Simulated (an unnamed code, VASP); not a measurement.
## SiO2: VASP beside the unnamed code

INCAR

```
SYSTEM = SiO2
ALGO = Normal
EDIFF = 1E-6
ENCUT = 520
GGA = CA
ISIF = 2
ISMEAR = 0
LASPH = .TRUE.
LCHARG = .FALSE.
LREAL = .FALSE.
LWAVE = .FALSE.
NBANDS = 25
NELM = 80
PREC = Accurate
SIGMA = 0.05
```

Contents of KPOINTS:

```
k-points
0
G
  6 6 10
  0 0 0
```

Contents of POSCAR:

```
SiO2
1.0
    4.4429193362      0.0000000000      0.0000000000
    0.0000000000      4.4429193362      0.0000000000
    0.0000000000      0.0000000000      2.5511242829
Si O
2 4
Direct
    0.5000000000      0.5000000000      0.5000000000
    0.0000000000      0.0000000000      0.0000000000
    0.6944252994      0.6944252994      0.0000000000
    0.1944252994      0.8055747006      0.5000000000
    0.3055747006      0.3055747006      0.0000000000
    0.8055747006      0.1944252994      0.5000000000
```

Input for the unnamed code:

```yaml
crystal:
  lattice:
    - [4.4429193362, 0.0, 0.0]
    - [0.0, 4.4429193362, 0.0]
    - [0.0, 0.0, 2.5511242829]
  atoms:
    - { symbol: Si, position: [0.5, 0.5, 0.5] }
    - { symbol: Si, position: [0.0, 0.0, 0.0] }
    - { symbol: O, position: [0.6944252994, 0.6944252994, 0.0] }
    - { symbol: O, position: [0.1944252994, 0.8055747006, 0.5] }
    - { symbol: O, position: [0.3055747006, 0.3055747006, 0.0] }
    - { symbol: O, position: [0.8055747006, 0.1944252994, 0.5] }
basis:
  ecutwfc: 520.0
kpoints:
  mp_grid: { grid: [6, 6, 10] }
hamiltonian:
  xc: lda
  pseudopotentials: { kind: paw, paw: { folder: soft_1 } }
scf:
  occupations: { method: gaussian, width: 0.05 }
output:
  forces: true
  stress: true
  eigenvalues: true
```

Alike in both runs: task single point; functional LDA; k mesh 6 × 6 × 10; occupations gaussian, width 0.05 eV; no spin polarisation.

```csv
,VASP,unnamed code
version,VASP 6.6.1,unnamed code
potentials or method,"VASP PAW LDA potentials, release 64 (Si, O), cutoff 520 eV","scalar-relativistic, plane waves, PAW"
valence electrons in the cell,32,32
```

The unnamed code gave:

| Property | Result |
| --- | --- |
| gap on the k mesh at the Fermi level (eV) | 4.46 |
| least direct gap on the mesh (eV) | 4.46 |
| pressure (GPa) | -19.2 |
| traceless stress, the component that is largest in VASP (GPa) | 29.00 |
| rms of the force components (eV/Å) | 0.730 |

Estimate VASP's values.

gap on the k mesh at the Fermi level (eV): 4.44; least direct gap on the mesh (eV): 4.44; pressure (GPa): -18.3; traceless stress, the component that is largest in VASP (GPa): 29.87; rms of the force components (eV/Å): 0.697.

LDA's correlation is that of Perdew and Zunger in VASP and of Perdew and Wang (1992) in the unnamed code. Atom by atom the forces differ by 0.033 eV/Å (rms over components).

How long it took:

- unnamed code: 5.4 s of wall time on 2 threads of an Arm Neoverse N1, started by `dft run input.yaml --threads 2 --pin off --max-ram 4096MiB --backend cpu --events-out ev --progress --plain --runs-dir out`.

Each run was timed once on a shared host, so it is rough. A time includes anything else that the run computed. The unnamed code was a development build. These times show the scale of the cost.
